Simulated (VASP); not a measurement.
Runs of VASP 6.6.1 on NiO2. The structure is that of space group P-3m1 (No. 164), or close to it. The cells are those of the table. 

```tsv
cell	gap on the mesh (eV)	pressure (GPa)	largest force (eV/Å)
a = 2.940, b = 2.940, c = 4.378 Å, angles 90.0, 90.0, 120.0°, 3 atoms	(a)	-9.8	0.44
a = 2.697, b = 2.697, c = 5.199 Å, angles 90.0, 90.0, 120.0°, 3 atoms	1.23	5.5	0.34
a = 2.620, b = 2.620, c = 5.509 Å, angles 90.0, 90.0, 120.0°, 3 atoms	(c)	10.5	0.74
a = 2.863, b = 2.863, c = 4.615 Å, angles 90.0, 90.0, 120.0°, 3 atoms	(b)	(d)	0.29
a = 2.823, b = 2.823, c = 4.748 Å, angles 90.0, 90.0, 120.0°, 3 atoms	0.96	-2.3	0.17
a = 2.740, b = 2.740, c = 5.040 Å, angles 90.0, 90.0, 120.0°, 3 atoms	1.13	2.7	0.14
```

Alike in all rows: task single point; level PBEsol; potentials or basis VASP PAW PBE potentials, release 64 (Ni_sv_GW, O); no spin polarisation; k mesh 12 × 12 × 6; cutoff (eV) 700; smearing gaussian 0.05 eV.

**Question.** Fill in the values left out.

**Answer.** (a) 0.62; (b) 0.86; (c) 1.39; (d) -4.6.

Caveats: the PAW data sets were made with another functional, which shifts forces and pressure a little; the run has no spin polarisation; the stress differs along the axes, from -16 to 3 GPa (at least some runs); the stress differs along the axes, from -4 to 10 GPa (at least some runs); the stress differs along the axes, from -8 to 20 GPa (at least some runs); the stress differs along the axes, from -8 to 2 GPa (at least some runs); the stress differs along the axes, from -2 to 5 GPa (at least some runs).

A k mesh can miss the band edges.

Run times: 6 timed runs behind this (PBEsol single point; inputs of 3 atoms) took 53 s to 2.9 min of wall time each (median 84 s), on one MPI rank of various AMD EPYC and Intel Xeon processors. Launch command: `mpirun -np 1 vasp_std > vasp.out`. The hosts were shared with other jobs.
